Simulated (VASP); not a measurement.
# Li (Cmcm) in VASP: single point with LDA

Aim: the single point of Li with LDA.

All numbers are computed with VASP 6.6.1; they aren't measurements. Logs are shortened: lines on timing, memory, paths and dates and some standing lists are left out, and cuts for length are marked.

### 1 The cell of the first run

Symmetry: Cmcm, No. 63, orthorhombic system. Conventional cell: a = 4.562 Å, b = 9.542 Å, c = 4.364 Å, α = 90.00°, β = 90.00°, γ = 90.00°. Li (site symmetry m2m) has 7 Li at 2.71 to 3.29 Å within 3.6 Å. Within 3.6 Å of Li (site symmetry m2m) lie 9 Li at 2.71 to 3.29 Å.

### 2 Single point, LDA

Input file INCAR:

```
ALGO     = Normal         # electronic algorithm
EDIFF    = 1E-7           # SCF threshold, eV
ENCUT    = 520            # plane-wave cutoff, eV
GGA      = CA             # functional
ISIF     = 2              # what is computed and relaxed
ISMEAR   = -1             # smearing method
LASPH    = True           # aspherical terms in the spheres
LCHARG   = False          # write CHGCAR
LREAL    = False          # projectors in reciprocal space
LWAVE    = False          # write WAVECAR
NBANDS   = 14             # bands
NELM     = 60             # most SCF steps
PREC     = Accurate       # precision mode
SIGMA    = 0.1            # smearing width, eV
```

Input file KPOINTS:

```
k-points
0
Gamma
  6 6 5
```

Input file POSCAR:

```
Li
1.0
    2.2810000000     -4.7710000000      0.0000000000
    2.2810000000      4.7710000000      0.0000000000
    0.0000000000      0.0000000000      4.3640000000
Li
4
Direct
    0.5880000000      0.4120000000      0.2500000000
    0.4120000000      0.5880000000      0.7500000000
    0.2430000000      0.7570000000      0.2500000000
    0.7570000000      0.2430000000      0.7500000000
```

Potentials or basis: VASP PAW LDA potentials, release 64 (Li_sv).

Started as:

```console
$ cat potpaw_LDA.64/Li_sv/POTCAR > POTCAR
$ mpirun -np 1 vasp_std > vasp.out
```

OUTCAR:

```text
EDIFF = 1E-7
   ENCUT = 520
   GGA = CA
   ISIF = 2
   ISMEAR = -1
   LASPH = True
   LREAL = False
   NELM = 60
   PREC = Accurate

 ion  position               nearest neighbor table
   1  0.588  0.412  0.250-
   2  0.412  0.588  0.750-
   3  0.243  0.757  0.250-
   4  0.757  0.243  0.750-

  LATTYP: Found a base centered orthorhombic cell.
 ALAT       =     4.5620000000
 B/A-ratio  =     2.0916264796
 C/A-ratio  =     0.9565979833

  Lattice vectors:

 A1 = (   2.2810000000,  -4.7710000000,   0.0000000000)
 A2 = (   2.2810000000,   4.7710000000,   0.0000000000)
 A3 = (   0.0000000000,   0.0000000000,   4.3640000000)

Analysis of symmetry for initial positions (statically):
=====================================================================
 Subroutine PRICEL returns:
 Original cell was already a primitive cell.

 Routine SETGRP: Setting up the symmetry group for a
 base centered orthorhombic supercell.

 Subroutine GETGRP returns: Found  8 space group operations
 (whereof  4 operations were pure point group operations)
 out of a pool of  8 trial point group operations.

The static configuration has the point symmetry C_2h.
 The point group associated with its full space group is D_2h.

Analysis of symmetry for dynamics (positions and initial velocities):
=====================================================================
 Subroutine PRICEL returns:
 Original cell was already a primitive cell.

 Routine SETGRP: Setting up the symmetry group for a
 base centered orthorhombic supercell.

 Subroutine GETGRP returns: Found  8 space group operations
 (whereof  4 operations were pure point group operations)
 out of a pool of  8 trial point group operations.

The dynamic configuration has the point symmetry C_2h.
 The point group associated with its full space group is D_2h.

 Subroutine INISYM returns: Found  8 space group operations
 (whereof  4 operations are pure point group operations),
 and found     1 'primitive' translations

----------------------------------------------------------------------------------------

                                     Primitive cell

  volume of cell :      94.9838

  direct lattice vectors                    reciprocal lattice vectors
     2.281000000 -4.771000000  0.000000000     0.219202104 -0.104799832  0.000000000
     2.281000000  4.771000000  0.000000000     0.219202104  0.104799832  0.000000000
     0.000000000  0.000000000  4.364000000     0.000000000  0.000000000  0.229147571

  length of vectors
     5.288232408  5.288232408  4.364000000     0.242966186  0.242966186  0.229147571

  position of ions in fractional coordinates (direct lattice)
     0.588000000  0.412000000  0.250000000
     0.412000000  0.588000000  0.750000000
     0.243000000  0.757000000  0.250000000
     0.757000000  0.243000000  0.750000000

  ion indices of the primitive-cell ions
   primitive index   ion index
                 1           1
                 2           2
                 3           3
                 4           4

----------------------------------------------------------------------------------------

 KPOINTS: k-points

Automatic generation of k-mesh.
 Grid dimensions read from file:
 generate k-points for:    6    6    5

 Generating k-lattice:

  Cartesian coordinates                     Fractional coordinates (reciprocal lattice)
     0.036533684 -0.017466639  0.000000000     0.166666667  0.000000000  0.000000000
     0.036533684  0.017466639  0.000000000     0.000000000  0.166666667  0.000000000
     0.000000000  0.000000000  0.045829514     0.000000000  0.000000000  0.200000000

  Length of vectors
     0.040494364  0.040494364  0.045829514

  Shift w.r.t. Gamma in fractional coordinates (k-lattice)
     0.000000000  0.000000000  0.000000000

 Subroutine IBZKPT returns following result:
 ===========================================

 Found     39 irreducible k-points:

 Following reciprocal coordinates:
            Coordinates               Weight
  0.000000  0.000000  0.000000      1.000000
  0.166667  0.000000  0.000000      4.000000
  0.333333 -0.000000  0.000000      4.000000
  0.500000  0.000000  0.000000      2.000000
  0.166667  0.166667  0.000000      2.000000
  0.333333  0.166667  0.000000      4.000000
[... 16 lines left out ...]
  0.333333  0.333333  0.200000      4.000000
  0.500000  0.333333  0.200000      8.000000
 [... further k-points ...]
   k-points           NKPTS =     39   k-points in BZ     NKDIM =     39   number of bands    NBANDS=     14
   number of dos      NEDOS =    301   number of ions     NIONS =      4
   total plane-waves  NPLWV =  51200
   dimension x,y,z NGX =    40 NGY =   40 NGZ =   32
   dimension x,y,z NGXF=    80 NGYF=   80 NGZF=   64
   ions per type =               4
   NGX,Y,Z   is equivalent  to a cutoff of  12.57, 12.57, 12.19 a.u.
   NGXF,Y,Z  is equivalent  to a cutoff of  25.15, 25.15, 24.38 a.u.
 SYSTEM =  unknown system
   PREC   = accura    normal or accurate (medium, high low for compatibility)
   ISTART =      0    job   : 0-new  1-cont  2-samecut
   ICHARG =      2    charge: 1-file 2-atom 10-const
   ISPIN  =      1    spin polarized calculation?
   LNONCOLLINEAR =      F non collinear calculations
   LSORBIT =      F    spin-orbit coupling
   LASPH  =      T    aspherical Exc in radial PAW
   ENCUT  =  520.0 eV  38.22 Ry    6.18 a.u.   9.83  9.83  8.11*2*pi/ulx,y,z
   NELM   =     60;   NELMIN=  2; NELMDL= -5     # of ELM steps
   EDIFF  = 0.1E-06   stopping-criterion for ELM
   LREAL  =      F    real-space projection
   EDIFFG = 0.1E-05   stopping-criterion for IOM
   NSW    =      0    number of steps for IOM
   IBRION =     -1    ionic relax: 0-MD 1-quasi-New 2-CG
   NFREE  =      0    steps in history (QN), initial steepest desc. (CG)
   ISIF   =      2    stress and relaxation
   ISYM   =      2    0-nonsym 1-usesym 2-fastsym
   POTIM  = 0.5000    time-step for ionic-motion
   TEBEG  =    0.0;   TEEND  =   0.0 temperature during run
   PSTRESS=    0.0 pullay stress
   NELECT =      12.0000    total number of electrons
   NUPDOWN=      -1.0000    fix difference up-down
   EMIN   =  10.00;   EMAX   =-10.00  energy-range for DOS
   EFERMI =   0.00;   METHOD = LEGACY
   ISMEAR =    -1;   SIGMA  =   0.10  broadening in eV -4-tet -1-fermi 0-gaus
   EFERMI_NEDOS =   21; number of points for ismear=-14 and -15
   IALGO  =     38    algorithm
   IMIX   =      4    mixing-type and parameters
     AMIX     =   0.40;   BMIX     =  1.00
     AMIX_MAG =   1.60;   BMIX_MAG =  1.00
  volume/ion in A,a.u.               =      23.75       160.25
  Fermi-wavevector in a.u.,A,eV,Ry     =   0.821458  1.552331  9.181122  0.674793
  Thomas-Fermi vector in A             =   1.932621
   LORBIT       =      0    0 simple, 1 ext, 2 COOP (PROOUT), +10 PAW based schemes
   GGA     = CA    functional components
   LHFCALC =     F    Hartree Fock is set to
   AEXX    =    0.0000 exact exchange contribution
   IVDW    =     0    specifies the selected vdW correction
   LEPSILON=     F    determine dielectric tensor
   LRPA    =     F    only Hartree local field effects (RPA)
 non-spin polarized calculation
  energy-cutoff  :      520.00
  volume of cell :       94.98
 maximum number of plane-waves:      2574
   NGX = 19   NGY = 19   NGZ = 17

 number of electron      12.0000003 magnetization

 Free energy of the ion-electron system (eV)
  ---------------------------------------------------
  ext. energy  EPLUGINS =         0.00000000
  ---------------------------------------------------
  free energy    TOTEN  =        -6.91974977 eV

  energy without entropy =       -6.86453779  energy(sigma->0) =       -6.89214378

 E-fermi :   0.1440     XC(G=0):  -6.6843

 val. band max:        0.0998106620   @ k =   0.3333   0.3333   0.4000
 cond. band min:       0.2121240527   @ k =   0.5000   0.5000   0.4000
 fundamental gap:      0.1123133907
 Fermi energy:         0.1440404600

 k-point     1 :       0.0000    0.0000    0.0000
  band No.  band energies     occupation
      1     -46.0924      2.00000
      2     -46.0699      2.00000
      3     -45.8091      2.00000
      4     -45.8020      2.00000
      5      -3.0861      2.00000
      6       1.6220      0.00000
      7       1.6831      0.00000
      8       2.1459      0.00000
      9       2.2494      0.00000
     10       3.6358      0.00000
     11       4.9382      0.00000
     12       5.0712      0.00000
     13       5.6210      0.00000
     14       7.4318      0.00000

 k-point     2 :       0.1667    0.0000    0.0000
  band No.  band energies     occupation
      1     -46.0920      2.00000
      2     -46.0700      2.00000
      3     -45.8087      2.00000
      4     -45.8026      2.00000
      5      -2.9011      2.00000
      6       1.0887      0.00016
      7       1.4943      0.00000
      8       1.8332      0.00000
      9       2.4052      0.00000
     10       3.1423      0.00000
     11       5.2628      0.00000
     12       6.2889      0.00000
     13       6.4593      0.00000
     14       6.6822      0.00000

 k-point     3 :       0.3333   -0.0000    0.0000
  band No.  band energies     occupation
      1     -46.0912      2.00000
      2     -46.0703      2.00000
      3     -45.8077      2.00000
      4     -45.8041      2.00000
      5      -2.3469      2.00000
      6      -0.1879      1.93018
      7       1.0218      0.00031
      8       1.5787      0.00000
      9       2.4317      0.00000
     10       4.1165      0.00000
     11       5.1650      0.00000
     12       5.5866      0.00000
     13       7.3562      0.00000
     14       8.0704      0.00000
[... 324 lines left out ...]
 k-point    23 :       0.3333    0.3333    0.2000
  band No.  band energies     occupation
      1     -46.0884      2.00000
      2     -46.0727      2.00000
      3     -45.8076      2.00000
      4     -45.8046      2.00000
      5      -1.2085      2.00000
      6      -0.8444      1.99990
      7      -0.4507      1.99479
      8       2.0833      0.00000
      9       2.3068      0.00000
     10       3.4973      0.00000
     11       5.1762      0.00000
     12       5.7263      0.00000
     13       7.8491      0.00000
     14       8.1961      0.00000

 k-point    24 :       0.5000    0.3333    0.2000
  band No.  band energies     occupation
      1     -46.0884      2.00000
      2     -46.0732      2.00000
      3     -45.8084      2.00000
      4     -45.8033      2.00000
      5      -1.8728      2.00000
      6      -1.0047      1.99998
      7       0.7732      0.00370
      8       1.5985      0.00000
      9       2.4328      0.00000
     10       4.6163      0.00000
     11       5.5967      0.00000
     12       5.9481      0.00000
     13       6.9199      0.00000
     14       7.5637      0.00000

 [... further k-points ...]

------------------------ aborting loop because EDIFF is reached ----------------------------------------

  FORCE on cell =-STRESS in cart. coord.  units (eV):
  Direction    XX          YY          ZZ          XY          YZ          ZX
  --------------------------------------------------------------------------------------
  -------------------------------------------------------------------------------------
  Total        0.0875441      0.3243207      0.0605298      0.0000000     -0.0000000      0.0000000
  in kB        1.4766851      5.4706102      1.0210104      0.0000000     -0.0000000      0.0000000
  external PRESSURE =       2.6561019 kB  Pullay stress =       0.0000000 kB

 VOLUME and BASIS-vectors are now :
 -----------------------------------------------------------------------------
  energy-cutoff  :      520.00
  volume of cell :       94.98
      direct lattice vectors                 reciprocal lattice vectors
     2.281000000 -4.771000000  0.000000000     0.219202104 -0.104799832  0.000000000
     2.281000000  4.771000000  0.000000000     0.219202104  0.104799832  0.000000000
     0.000000000  0.000000000  4.364000000     0.000000000  0.000000000  0.229147571

 POSITION                                       TOTAL-FORCE (eV/Angst)
 -----------------------------------------------------------------------------------
      2.28100     -0.83970      1.09100         0.000000      0.359659      0.000000
      2.28100      0.83970      3.27300         0.000000     -0.359659     -0.000000
      2.28100      2.45229      1.09100         0.000000      0.198126     -0.000000
      2.28100     -2.45229      3.27300         0.000000     -0.198126      0.000000
 -----------------------------------------------------------------------------------
    total drift:                               -0.000000     -0.000000      0.000000

  FREE ENERGIE OF THE ION-ELECTRON SYSTEM (eV)
  ---------------------------------------------------
  free  energy   TOTEN  =        -6.9197497699 eV

  energy  without entropy=       -6.8645377926  energy(sigma->0) =       -6.89214378
```

It took 35 s on 1 thread of Intel Xeon 8481C, shared host; peak memory 0.18 GiB.

What came out:

```yaml
Free_energy: -6.9197 eV
Largest_force: 0.360 eV/Å
Band_gap_on_the_k_mesh: zero (bands 6 and 7 overlap by 2.32 eV)
```

Forces on the atoms (eV/Å):
```
Li   0.000  0.360  0.000
Li   0.000 -0.360  0.000
Li   0.000  0.198  0.000
Li   0.000 -0.198  0.000
```

Levels at points of the mesh, in eV from the Fermi level:
```
           k point  band 2  band 3  band 4  band 5  band 6  band 7  band 8  band 9  band 10  band 11
(0.00, 0.00, 0.00)  -46.21  -45.95  -45.95   -3.23    1.48    1.54    2.00    2.11     3.49     4.79
(0.50, 0.00, 0.00)  -46.21  -45.95  -45.95   -1.59   -1.56    0.93    0.97    2.88     4.14     4.48
(0.50, 0.50, 0.00)  -46.22  -45.95  -45.95   -2.11   -1.86    1.12    2.64    3.45     4.33     4.94
```

Caveat: the cutoff is under 1.25 times the usual one of these potentials, so pressure, stress and relaxed cells hold a basis-set (Pulay) error.

The gap in the log of VASP goes by the Fermi energy; the results here count the filled bands.